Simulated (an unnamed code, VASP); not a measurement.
One calculation of TiSi, two programs

INCAR

```
PREC = Accurate
ENCUT = 520
EDIFF = 1E-6
ISMEAR = 0
SIGMA = 0.15
LREAL = False
LASPH = True
NELM = 60
ALGO = Normal
ISIF = 2
LWAVE = False
LCHARG = True
GGA = PS
LELF = True
LVHAR = True
NBANDS = 15
```

Contents of KPOINTS:

```
Automatic mesh
0
Gamma
  18 18 12
```

File POSCAR:

```
TiSi
1.0
    1.7889353300     -2.0858596400      0.0000000000
    1.7889353300      2.0858596400      0.0000000000
    0.0000000000      0.0000000000      3.8039340000
Ti Si
1 1
Direct
    0.5000000000      0.5000000000      0.0000000000
    0.0000000000      0.0000000000      0.5000000000
```

Input for the unnamed code:

```yaml
crystal:
  lattice:
    - [1.78893533, -2.08585964, 0.0]
    - [1.78893533, 2.08585964, 0.0]
    - [0.0, 0.0, 3.803934]
  atoms:
    - { symbol: Ti, position: [0.5, 0.5, 0.0] }
    - { symbol: Si, position: [0.0, 0.0, 0.5] }
basis:
  ecutwfc: 420
kpoints:
  mp_grid: { grid: [18, 18, 12] }
hamiltonian:
  xc: pbesol
scf:
  occupations: { method: gaussian, width: 0.15 }
output:
  forces: true
  stress: true
  eigenvalues: true
```

Change from the starting cell: strain -0.015 along x and y, +0.000 along z, atoms carried along.

Alike in both runs: task single point; functional PBEsol; k mesh 18 × 18 × 12; occupations gaussian, width 0.15 eV; no spin polarisation.

|  | VASP | unnamed code |
| --- | --- | --- |
| version | VASP 6.6.1 | unnamed code |
| potentials or method | VASP PAW PBE potentials, release 64 (Ti_sv, Si) | scalar-relativistic, plane waves, PAW |
| plane-wave cutoff (eV) | 520 | 420 |
| valence electrons in the cell | 16 | 16 |

The unnamed code gave:

- gap on the k mesh at the Fermi level (eV): none
- pressure (GPa): -0.5
- traceless stress, the component that is largest in VASP (GPa): 0.84

Problem. Estimate VASP's values.

Solution. gap on the k mesh at the Fermi level (eV): none; pressure (GPa): -0.4; traceless stress, the component that is largest in VASP (GPa): 0.86.

VASP's potentials were made for PBE, not for PBEsol. A gap of «none» marks a metal or a gap that the smearing closes. The functional is the same, so the differences come from potentials, cutoffs and numerics.

Cost of the runs:

|  | unnamed code | VASP |
| --- | --- | --- |
| wall time | 6.4 s | not given |
| run on | 1 thread | 1 core |
| processor | Intel Xeon 6975P-C (Granite Rapids) | Intel Xeon 6975P-C (Granite Rapids) |
| launch command | `dft run input.yaml --threads 1 --pin off --max-ram 2560MiB --backend cpu --events-out ev --progress --plain --runs-dir out` | `mpirun -np 1 vasp_std > vasp.out` |

Each time is that of a single run on a host shared with other jobs, which can slow it. A time includes anything else that the run computed. The unnamed code was a development build. These times show the scale of the cost.
